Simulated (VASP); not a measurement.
# Al (Fd-3m) in VASP: a series of runs, part 2 of 2

VASP 6.6.1.

**3. Single point, PBE (volume scaled by 0.98)**

Contents of INCAR:

```
SYSTEM = Al
PREC     = Accurate       ! precision mode
ENCUT    = 520            ! plane-wave cutoff, eV
EDIFF    = 1E-7           ! SCF threshold, eV
ISMEAR   = -1             ! smearing method
SIGMA    = 0.08           ! smearing width, eV
LREAL    = .FALSE.        ! projectors in reciprocal space
LASPH    = .TRUE.         ! aspherical terms in the spheres
NELM     = 100            ! most SCF steps
ALGO     = Normal         ! electronic algorithm
ISIF     = 2              ! what is computed and relaxed
LWAVE    = .FALSE.        ! write WAVECAR
LCHARG   = .FALSE.        ! write CHGCAR
GGA      = PE             ! functional
NBANDS   = 10             ! bands
```

Contents of KPOINTS:

```
Automatic mesh
0
G
  9 9 9
  0 0 0
```

Contents of POSCAR:

```
Al
1.0
    0.0000000000      3.0030563945      3.0030563945
    3.0030563945      0.0000000000      3.0030563945
    3.0030563945      3.0030563945      0.0000000000
Al
2
Direct
    0.0000000000      0.0000000000      0.0000000000
    0.2500000000      0.2500000000      0.2500000000
```

Potentials or basis: VASP PAW PBE potentials, release 64 (Al).

On the command line:

```
cat potpaw_PBE.64/Al/POTCAR > POTCAR
mpirun -np 1 vasp_std > vasp.out
```

It took 23 s on 1 thread of AMD EPYC 7R13, shared host; peak memory 0.14 GiB.

Results (log left out):

| Item | Value |
| --- | --- |
| Free energy | -6.0144 eV |
| Pressure | 0.8 GPa |
| Band gap on the k mesh | zero (band 3 reaches 5.05 eV, above the bottom of band 4 at 1.90 eV) |

Levels at points of the mesh, in eV from the Fermi level:
```tsv
k point	band 1	band 2	band 3	band 4	band 5	band 6	band 7	band 8
(0.00, 0.00, 0.00)	-7.95	2.13	2.13	2.13	3.98	3.98	3.98	5.37
```

**4. Single point, PBE (volume scaled by 1.02)**

Contents of INCAR:

```
ALGO = Normal
EDIFF = 1E-6
ENCUT = 520
GGA = PE
ISIF = 2
ISMEAR = -1
LASPH = True
LCHARG = False
LREAL = False
LWAVE = False
NBANDS = 10
NELM = 100
PREC = Accurate
SIGMA = 0.08
```

Contents of KPOINTS:

```
k-points
0
Gamma
  9 9 9
```

Contents of POSCAR:

```
Al
1.0
    0.0000000000      3.0433706869      3.0433706869
    3.0433706869      0.0000000000      3.0433706869
    3.0433706869      3.0433706869      0.0000000000
Al
2
Direct
    0.0000000000      0.0000000000      0.0000000000
    0.2500000000      0.2500000000      0.2500000000
```

On the command line:

```
cat potpaw_PBE.64/Al/POTCAR > POTCAR
mpirun -np 1 vasp_std > vasp.out
```

It took 21 s on 1 thread of AMD EPYC 7R13, shared host; peak memory 0.14 GiB.

Results (log left out):

```
Free energy            : -6.0142 eV
Pressure               : -0.7 GPa
Band gap on the k mesh : zero (band 3 reaches 4.72 eV, above the bottom of band 4 at 1.70 eV)
```

Levels at points of the mesh, in eV from the Fermi level:
```
           k point  band 1  band 2  band 3  band 4  band 5  band 6
(0.00, 0.00, 0.00)   -7.78    2.05    2.05    2.05    3.90    3.90
```

**5. Single point, PBE (volume scaled by 1.04)**

Contents of INCAR:

```
SYSTEM = Al
ALGO = Normal
EDIFF = 1E-6
ENCUT = 520
GGA = PE
ISIF = 2
ISMEAR = -1
LASPH = .True.
LCHARG = .False.
LREAL = .False.
LWAVE = .False.
NBANDS = 10
NELM = 60
PREC = Accurate
SIGMA = 0.08
```

Contents of KPOINTS:

```
k-points
0
Gamma
  9 9 9
  0 0 0
```

Contents of POSCAR:

```
Al
1.0
    0.0000000000      3.0631333879      3.0631333879
    3.0631333879      0.0000000000      3.0631333879
    3.0631333879      3.0631333879      0.0000000000
Al
2
Direct
    0.0000000000      0.0000000000      0.0000000000
    0.2500000000      0.2500000000      0.2500000000
```

Potentials or basis: VASP PAW PBE potentials, release 64 (Al).

On the command line:

```
cat potpaw_PBE.64/Al/POTCAR > POTCAR
mpirun -np 1 vasp_std > vasp.out
```

OUTCAR:

```text
SYSTEM = Al
   EDIFF = 1E-6
   ENCUT = 520
   GGA = PE
   ISIF = 2
   ISMEAR = -1
   LASPH = .True.
   LREAL = .False.
   NELM = 60
   PREC = Accurate

 ion  position               nearest neighbor table
   1  0.000  0.000  0.000-   2 2.65   2 2.65   2 2.65   2 2.65
   2  0.250  0.250  0.250-   1 2.65   1 2.65   1 2.65   1 2.65

  LATTYP: Found a face centered cubic cell.
 ALAT       =     6.1262667758

  Lattice vectors:

 A1 = (   0.0000000000,   3.0631333879,   3.0631333879)
[... 499 lines left out ...]
------------------------ aborting loop because EDIFF is reached ----------------------------------------

  FORCE on cell =-STRESS in cart. coord.  units (eV):
  Direction    XX          YY          ZZ          XY          YZ          ZX
  --------------------------------------------------------------------------------------
  -------------------------------------------------------------------------------------
  Total       -0.4914986     -0.4914986     -0.4914986      0.0000000      0.0000000      0.0000000
  in kB      -13.6995133    -13.6995133    -13.6995133      0.0000000      0.0000000      0.0000000
  external PRESSURE =     -13.6995133 kB  Pullay stress =       0.0000000 kB

 VOLUME and BASIS-vectors are now :
 -----------------------------------------------------------------------------
  energy-cutoff  :      520.00
  volume of cell :       57.48
      direct lattice vectors                 reciprocal lattice vectors
     0.000000000  3.063133388  3.063133388    -0.163231546  0.163231546  0.163231546
     3.063133388  0.000000000  3.063133388     0.163231546 -0.163231546  0.163231546
     3.063133388  3.063133388  0.000000000     0.163231546  0.163231546 -0.163231546

 POSITION                                       TOTAL-FORCE (eV/Angst)
 -----------------------------------------------------------------------------------
      0.00000      0.00000      0.00000         0.000000      0.000000      0.000000
      1.53157      1.53157      1.53157        -0.000000     -0.000000     -0.000000
 -----------------------------------------------------------------------------------
    total drift:                               -0.000000     -0.000000      0.000000

  FREE ENERGIE OF THE ION-ELECTRON SYSTEM (eV)
  ---------------------------------------------------
  free  energy   TOTEN  =        -6.0069386446 eV

  energy  without entropy=       -5.9720655974  energy(sigma->0) =       -5.98950212
```

OSZICAR:

```text
N       E                     dE             d eps       ncg     rms          rms(c)
DAV:   1     0.770011084477E+00    0.77001E+00   -0.18191E+03   700   0.402E+02
DAV:   2    -0.583054091638E+01   -0.66006E+01   -0.64378E+01   914   0.467E+01
DAV:   3    -0.599373535214E+01   -0.16319E+00   -0.16234E+00   890   0.655E+00
DAV:   4    -0.599574071426E+01   -0.20054E-02   -0.20052E-02   884   0.847E-01
DAV:   5    -0.599578406518E+01   -0.43351E-04   -0.43351E-04   844   0.115E-01    0.148E+00
DAV:   6    -0.600307056326E+01   -0.72865E-02   -0.16336E-03   868   0.229E-01    0.924E-01
DAV:   7    -0.600682932928E+01   -0.37588E-02   -0.45515E-03   806   0.386E-01    0.905E-02
DAV:   8    -0.600692492228E+01   -0.95593E-04   -0.19071E-04   782   0.635E-02    0.323E-02
DAV:   9    -0.600693837611E+01   -0.13454E-04   -0.24602E-05   830   0.255E-02    0.821E-03
DAV:  10    -0.600693864464E+01   -0.26852E-06   -0.11188E-06   762   0.673E-03
   1 F= -.60069386E+01 E0= -.59895021E+01  d E =-.348730E-01
```

stdout:

```text
POSCAR found type information on POSCAR Al
 POSCAR found :  1 types and       2 ions
 scaLAPACK will be used
 LDA part: xc-table for (Slater+PW92), standard interpolation
 POSCAR, INCAR and KPOINTS ok, starting setup
 FFT: planning ... GRIDC
 FFT: planning ... GRID_SOFT
 FFT: planning ... GRID
 WAVECAR not read
 entering main loop
```

Wall time 23 s (1 thread of AMD EPYC 7R13, shared host); peak memory 0.14 GiB.

Results:

* Free energy: -6.0069 eV
* Pressure: -1.4 GPa
* Band gap on the k mesh: zero (band 3 reaches 4.57 eV, above the bottom of band 4 at 1.61 eV)

**6. Summary**

| cell | gap on the mesh (eV) | pressure (GPa) |
| --- | --- | --- |
| a = 4.218 Å, angles 60.0°, 2 atoms | none | 1.6 |
| a = 4.247 Å, angles 60.0°, 2 atoms | none | 0.8 |
| a = 4.304 Å, angles 60.0°, 2 atoms | none | -0.7 |
| a = 4.332 Å, angles 60.0°, 2 atoms | none | -1.4 |

Alike in all rows: task single point; level PBE; potentials or basis VASP PAW PBE potentials, release 64 (Al); no spin polarisation; k mesh 9 × 9 × 9; cutoff (eV) 520; smearing fermi-dirac 0.08 eV.

Absolute energies hang on the potentials; compare differences alone.
